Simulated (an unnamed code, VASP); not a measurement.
**Li2NbO3 in VASP and in the unnamed code**

```
Li Nb O
1.0
     2.83667    0.00000    0.00000
     0.00000    2.83667    0.00000
     0.00000    0.00000    9.90244
Li Nb O
2 1 3
Direct
  0.00000 0.00000 0.02411
  0.50000 0.50000 0.49128
  0.50000 0.50000 0.15158
  0.00000 0.00000 0.65145
  0.00000 0.00000 0.32937
  0.50000 0.50000 0.85221
```

Change from the starting cell: species swapped into the Zr3TiCu2 type (P4mm, No. 99).

Alike in both runs: task single point; functional PBE; k mesh 6 × 6 × 2; occupations gaussian, width 0.1 eV; collinear spin.

|  | VASP | unnamed code |
| --- | --- | --- |
| version | VASP 6.6.1 | unnamed code |
| potentials or method | VASP PAW PBE potentials, release 64 (Li_sv, Nb_sv, O), cutoff 520 eV | scalar-relativistic, plane waves, PAW |
| valence electrons in the cell | 37 | 37 |

```tsv
	VASP	unnamed code	unnamed code less VASP
gap on the k mesh at the Fermi level (eV)	none	none	-
rms of the force components (eV/Å)	2.225	2.222	-0.0029
net moment per atom (μB)	0.50	0.50	-0.001
size of the moment on the site where the two differ most (μB)	1.22	1.44	+0.216
```

Site moments also hang on the region over which each program counts them. Atom by atom the forces differ by 0.004 eV/Å (rms over components). A gap of «none» marks a metal or a gap that the smearing closes. The unnamed code's warnings: no starting moments.

The k mesh is coarse, so the values compare programs but aren't converged. Noted on VASP's run: the cutoff is under 1.25 times that of the potentials, so the pressure is a little rough.

Time and hardware:

- unnamed code: 18 s of wall time on 1 thread of an AMD EPYC (Zen 3), started by `dft run input.yaml --threads 1 --pin off --max-ram 2560MiB --backend cpu --events-out ev --progress --plain --runs-dir out`.

Each time is that of a single run on a host shared with other jobs, which can slow it. A run may also have computed things that aren't shown. The unnamed code was a development build.
